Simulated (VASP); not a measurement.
A run of VASP 6.6.1 is set up as follows.

INCAR

```
SYSTEM = HfO2
ALGO = Normal ; DIPOL = 0.5 0.5 0.294
EDIFF = 1E-6 ; ENCUT = 520
GGA = PE ; GGA_COMPAT = .False.
IDIPOL = 3 ; ISIF = 2
ISMEAR = 0 ; LASPH = .True.
LCHARG = .False. ; LDIPOL = .True.
LREAL = .False. ; LWAVE = .False.
NBANDS = 18 ; NELM = 120
NELMDL = -8 ; PREC = Accurate
SIGMA = 0.1
```

File KPOINTS:

```
k-points
0
Gamma
  18 18 1
  0 0 0
```

POSCAR

```
HfO2
1.0
    3.1725475404      0.0000002889      0.0000000000
   -1.5862740204      2.7475066202      0.0000000000
    0.0000000000      0.0000000000     28.9688751600
Hf O
1 2
Direct
    0.0000000000      0.0000000000      0.2362647646
    0.0000000000      0.0000000000      0.3013020733
    0.0000000000      0.0000000000      0.3453372396
```

Potentials or basis: VASP PAW PBE potentials, release 64 (Hf_pv, O).

Command:

```console
$ cat potpaw_PBE.64/Hf_pv/POTCAR potpaw_PBE.64/O/POTCAR > POTCAR
$ mpirun -np 1 vasp_std > vasp.out
```

Q: Estimate the band gap on the k mesh.

A: Zero (bands 11 and 12 overlap by 0.40 eV).

Q: Estimate the largest force.

A: 0.739 eV/Å.

Forces on the atoms (eV/Å):
```
Hf   0.000  0.000  0.170
O    0.000  0.000 -0.739
O    0.000  0.000  0.570
```

Caveat: spin-orbit coupling is left out, which moves the levels of the heavy elements.

The PBE single point behind this (3 atoms in its input) needed 7 min (wall time) on one MPI rank of Intel Xeon (Emerald Rapids). The host was shared, so the time is rough.
